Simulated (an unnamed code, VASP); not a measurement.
# Two plane-wave programs on Ga

INCAR

```
  PREC = Accurate
  ENCUT = 520
  EDIFF = 1E-7
  ISMEAR = -1
  SIGMA = 0.05
  LREAL = False
  LASPH = True
  NELM = 80
  ALGO = Fast
  ISIF = 2
  LWAVE = False
  LCHARG = False
  GGA = PS
  NBANDS = 20
```

The input KPOINTS:

```
regular mesh
0
Gamma
  9 9 7
```

Contents of POSCAR:

```
Ga
1.0
    1.3830000000     -4.0265000000      0.0000000000
    1.3830000000      4.0265000000      0.0000000000
   -0.1174474948      0.0000000000      3.3299294416
Ga
2
Direct
    0.1310000000      0.8690000000      0.7500000000
    0.8690000000      0.1310000000      0.2500000000
```

File input.yaml:

```yaml
crystal:
  lattice:
    - [1.383, -4.0265, 0.0]
    - [1.383, 4.0265, 0.0]
    - [-0.1174474948, 0.0, 3.3299294416]
  atoms:
    - { symbol: Ga, position: [0.131, 0.869, 0.75] }
    - { symbol: Ga, position: [0.869, 0.131, 0.25] }
hamiltonian:
  xc: pbesol
  pseudopotentials: { kind: paw }
kpoints:
  mp_grid: { grid: [9, 9, 7] }
  band_path:
    path:
      - [[0.0, 0.0, 0.0], [-0.2794936799, -0.2794936799, 0.0025046701], [-0.2865069778, -0.2865069778, 0.4818696886], [-0.2724803819, -0.2724803819, 0.5231396517], [0.0, 0.0, 0.5], [-0.5, 0.5, 0.5], [-0.7134930222, 0.2865069778, 0.5181303114]]
      - [[-0.7275196181, 0.2724803819, 0.4768603483], [-0.7205063201, 0.2794936799, -0.0025046701], [-0.5, 0.5, 0.0], [0.0, 0.0, 0.0], [-0.5, 0.0, 0.0]]
      - [[-0.5, 0.0, 0.5], [0.0, 0.0, 0.0]]
    npoints: 14
scf:
  occupations: { method: fermi_dirac, width: 0.05 }
  n_extra_bands: 6
output:
  forces: true
  stress: true
  eigenvalues: true
  fatbands: false
```

Alike in both runs: functional PBEsol; k mesh 9 × 9 × 7; occupations fermi-dirac, width 0.05 eV; no spin polarisation.

|  | VASP | unnamed code |
| --- | --- | --- |
| version | VASP 6.6.1 | unnamed code |
| potentials or method | VASP PAW PBE potentials, release 64 (Ga_d) | unnamed-code PAW |
| plane-wave cutoff (eV) | 520 | 420 |
| valence electrons in the cell | 26 | 26 |
| task | single point | band structure |

```csv
,VASP,unnamed code,unnamed code less VASP
gap on the k mesh at the Fermi level (eV),none,none,-
pressure (GPa),-1.7,-1.7,-0.04
"traceless stress, the component that is largest in VASP (GPa)",-0.90,-0.90,+0.003
rms of the force components (eV/Å),0.104,0.104,-0.0001
```

VASP's potentials were made for PBE, not for PBEsol. Atom by atom the forces differ by 0.000 eV/Å (rms over components). A gap of «none» marks a metal or a gap that the smearing closes.

Time and hardware:

- unnamed code: 3.8 s of wall time on 2 threads of an AMD EPYC 7R13 (Zen 3), started by `dft run input.yaml --threads 2 --pin off --max-ram 5632MiB --backend cpu --events-out ev --progress --plain --runs-dir out`.

Each run was timed once on a host shared with other jobs, which can slow it. A time includes anything else that the run computed. The unnamed code was a development build.
